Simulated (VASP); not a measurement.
LiW16 (a cell with a defect): single point with PBE

System: LiW16 (a cell with a defect).

```
W Li
1.0
     6.32000    0.00000    0.00000
     0.00000    6.32000    0.00000
     0.00000    0.00000    6.32000
W Li
16 1
Direct
  0.99927 0.96748 0.02807
  0.46073 0.01380 0.02055
  0.97938 0.50244 0.02549
  0.02592 0.04888 0.49229
  0.23959 0.29133 0.26180
  0.48112 0.51660 0.02998
  0.49165 0.00486 0.49296
  0.73206 0.23549 0.22747
  0.98028 0.46881 0.51578
  0.25533 0.75389 0.27699
  0.23253 0.25127 0.77799
  0.49280 0.51445 0.50127
  0.74978 0.74911 0.25604
  0.73335 0.22850 0.75960
  0.23797 0.74968 0.75541
  0.68180 0.73756 0.79828
  0.93794 0.77527 0.59337
```

```json
{
 "Program": "VASP 6.6.1",
 "Task": "single point",
 "Functional": "PBE",
 "Potentials or basis": "VASP PAW PBE potentials, release 64 (W_sv, Li_sv)",
 "Cutoff": "520 eV",
 "k mesh": "2 × 2 × 2",
 "Occupations": "fermi-dirac, width 0.1 eV",
 "Spin": "no spin polarisation"
}
```

- Largest force: 3.823 eV/Å
- Band gap on the k mesh: zero (an odd number of electrons rules out a gap without spin polarisation)

Forces in eV/Å, atoms in the order of the input:
```
W   -1.028  2.769 -2.426
W    1.834 -0.275 -1.113
W    0.439 -0.552 -2.276
W   -0.921  0.654 -0.804
W    0.615 -3.371 -0.564
W   -0.549 -2.208 -1.632
W    1.024  0.731  1.851
W    0.207  1.021  2.862
W   -0.195 -0.179  0.022
W   -2.684  0.460 -0.383
W    0.909  0.912 -0.194
W    0.456 -1.679  2.199
W   -0.904  0.026  1.812
W   -0.441  1.054  0.075
W    0.794 -0.657  1.271
W    2.133  0.966 -1.080
Li  -1.690  0.328  0.381
```

Levels at points of the mesh, in eV from the Fermi level:
```tsv
k point	band 109	band 110	band 111	band 112	band 113	band 114	band 115	band 116	band 117	band 118
(0.00, 0.00, 0.00)	-0.51	-0.40	-0.36	-0.05	0.15	0.36	0.54	0.72	0.80	0.97
(0.50, 0.00, 0.00)	-0.83	-0.77	-0.51	-0.39	-0.04	0.16	0.33	0.37	0.71	0.74
(0.00, 0.50, 0.00)	-0.76	-0.71	-0.52	-0.34	-0.20	-0.07	0.31	0.45	0.65	0.74
(0.00, 0.00, 0.50)	-0.87	-0.75	-0.60	-0.49	-0.31	0.35	0.40	0.47	0.66	0.86
(0.50, 0.50, 0.00)	-1.09	-0.93	-0.75	-0.59	-0.49	-0.23	0.12	0.14	0.40	0.70
(0.00, 0.50, 0.50)	-1.07	-0.89	-0.74	-0.64	-0.52	-0.22	-0.02	0.27	0.44	0.72
(0.50, 0.00, 0.50)	-1.10	-0.85	-0.83	-0.54	-0.35	-0.22	-0.06	0.03	0.44	0.82
(0.50, 0.50, 0.50)	-2.09	-2.02	-1.93	-1.77	-0.88	0.50	1.07	1.28	1.48	1.62
```

It took 9.4 min on 1 thread of Intel Xeon 8481C, with other jobs on the host, peak memory 0.42 GiB.

Caveat: the k points lie up to 0.50 Å⁻¹ apart, too coarse for converged energies and pressures of a metal; atoms lie so close that the PAW spheres overlap strongly, which falsifies energies and pressures; the atoms stand as in a frame of molecular dynamics; spin-orbit coupling is left out, which moves the levels of the heavy elements.
